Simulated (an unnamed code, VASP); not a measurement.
## HfSiO4: VASP beside the unnamed code

File INCAR:

```
PREC = Accurate ; ENCUT = 600
EDIFF = 1E-7 ; ISMEAR = 0
SIGMA = 0.1 ; LREAL = False
LASPH = True ; NELM = 60
ALGO = Normal ; ISIF = 3
LWAVE = False ; LCHARG = False
GGA = PE ; IBRION = 2
NSW = 90 ; EDIFFG = -0.04
```

KPOINTS

```
regular mesh
0
Gamma
  4 4 6
```

Contents of POSCAR:

```
HfSiO4
1.0
    4.9001076565      0.0000000000      0.0000000000
    0.0000000000      4.9001076565      0.0000000000
    0.0000000000      0.0000000000      2.6046708557
Hf Si O
1 1 4
Direct
    0.5000000000      0.5000000000      0.0000000000
    0.0000000000      0.0000000000      0.5000000000
    0.2973572105      0.0000000000      0.0000000000
    0.7026427895      0.0000000000      0.0000000000
    0.0000000000      0.2973572105      0.0000000000
    0.0000000000      0.7026427895      0.0000000000
```

Input for the unnamed code:

```yaml
crystal:
  lattice:
    - [4.9000970785, 0.0, 0.0]
    - [0.0, 4.9000970785, 0.0]
    - [0.0, 0.0, 2.6047327016]
  atoms:
    - { symbol: Hf, position: [0.5, 0.5, 0.0] }
    - { symbol: Si, position: [0.0, 0.0, 0.5] }
    - { symbol: O, position: [0.2973552724, 0.0, 0.0] }
    - { symbol: O, position: [0.7026447276, 0.0, 0.0] }
    - { symbol: O, position: [0.0, 0.2973552724, 0.0] }
    - { symbol: O, position: [0.0, 0.7026447276, 0.0] }
basis:
  ecutwfc: 420
kpoints:
  mp_grid: { grid: [4, 4, 6] }
hamiltonian:
  xc: pbe
scf:
  occupations: { method: gaussian, width: 0.1 }
  lower_state_search: "off"
output:
  forces: true
  stress: true
  eigenvalues: true
relax:
  adjacent_minimum: "off"
  f_tol: 0.04
  max_steps: 70
  cell: { stress_tol: 0.4 }
```

Alike in both runs: task relaxation of cell and atoms; functional PBE; k mesh 4 × 4 × 6; occupations gaussian, width 0.1 eV; no spin polarisation.

|  | VASP | unnamed code |
| --- | --- | --- |
| version | VASP 6.6.1 | unnamed code |
| potentials or method | VASP PAW PBE potentials, release 64 (Hf_pv, Si, O) | scalar-relativistic, plane waves, PAW |
| plane-wave cutoff (eV) | 600 | 420 |
| valence electrons in the cell | 38 | 54 |

VASP gave:

| Property | Result |
| --- | --- |
| gap on the k mesh at the Fermi level, each at its own relaxed structure (eV) | none |
| relaxed volume (Å³/atom) | 10.63 |
| relaxed length of the cell vector where the two differ most in proportion (Å) | 4.899 |

**Question.** Estimate the unnamed code's values.

**Answer.** gap on the k mesh at the Fermi level, each at its own relaxed structure (eV): none; relaxed volume (Å³/atom): 10.67; relaxed length of the cell vector where the two differ most in proportion (Å): 4.907.

A gap of «none» marks a metal or a gap that the smearing closes. VASP's potentials hold 38 valence electrons a cell and the unnamed code's 54, so a difference there can come from the potentials and not from the codes.

The k mesh is coarse, so the values compare programs but aren't converged. Neither program's run includes spin-orbit coupling.

How long it took:

- unnamed code: 41 s of wall time on 1 thread of an Intel Xeon Platinum 8259CL (Skylake/Cascade Lake), started by `dft run input.yaml --threads 1 --pin off --max-ram 2560MiB --backend cpu --events-out ev --progress --plain --runs-dir out`.

Each run was timed once on a shared host, so it is rough. The unnamed code's time covers its whole relaxation, of 8 steps. The unnamed code was a development build.
